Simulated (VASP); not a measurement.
HfO2, 3 atoms in the cell. The cell holds a slab with vacuum, 3 atoms: a = 3.308 Å, b = 3.308 Å, c = 32.000 Å, α = 90.00°, β = 90.00°, γ = 120.00°.  This cell differs from its parent crystal: biaxial strain +0.020, then relaxed in part.

- Program: VASP 6.6.1
- Task: single point
- Functional: PBE
- Dispersion: D3(BJ)
- Potentials or basis: VASP PAW PBE potentials, release 64 (Hf_pv, O)
- Cutoff: 520 eV
- k mesh: 9 × 9 × 1
- Occupations: gaussian, width 0.02 eV
- Spin: no spin polarisation
- Dipole correction: yes
- Further INCAR settings: ALGO = Normal; EDIFF = 1e-06; NBANDS = 18; NELMDL = -8

Potentials or basis: VASP PAW PBE potentials, release 64 (Hf_pv, O).

The run is started by

```sh
$ cat potpaw_PBE.64/Hf_pv/POTCAR potpaw_PBE.64/O/POTCAR > POTCAR
$ mpirun -np 1 vasp_std > vasp.out
```

Hardware: 1 thread of Intel Xeon 8481C, with other jobs on the host.

Task: How long does it take, and how much memory?

Result: It took 2.3 min on 1 thread of Intel Xeon 8481C (shared host), peak memory 0.48 GiB. Counts: scf iterations 24, k points 12.
